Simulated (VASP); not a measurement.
H14SO6, 21 atoms in the cell. The cell holds a disordered packing, 21 atoms: a = 6.214 Å, b = 6.214 Å, c = 6.214 Å, α = 90.00°, β = 90.00°, γ = 90.00°. 

```yaml
Program: VASP 6.6.1
Task: single point
Functional: r2SCAN
Dispersion: D3(BJ)
Potentials_or_basis: VASP PAW PBE potentials, release 64 (O, H, S)
Cutoff: 580 eV
k_mesh: 1 × 1 × 1
Occupations: fermi-dirac, width 0.02 eV
Spin: no spin polarisation
Dipole_correction: no
Further_INCAR_settings: ALGO = Normal; EDIFF = 1e-06; NBANDS = 44
```

Potentials or basis: VASP PAW PBE potentials, release 64 (O, H, S).

Launch:

```sh
$ cat potpaw_PBE.64/O/POTCAR potpaw_PBE.64/H/POTCAR potpaw_PBE.64/S/POTCAR > POTCAR
$ cp INCAR.step1 INCAR
$ mpirun -np 1 vasp_gam > vasp.out
$ cp INCAR.step2 INCAR
$ mpirun -np 1 vasp_gam > vasp.out
```

Hardware: 1 thread of Intel Xeon 8481C, on a shared host.

Q: How long does it take, and how much memory?

A: Run time: 110 s on 1 thread of Intel Xeon 8481C, with other jobs on the host, peak memory 0.37 GiB. Counts: k points 1.
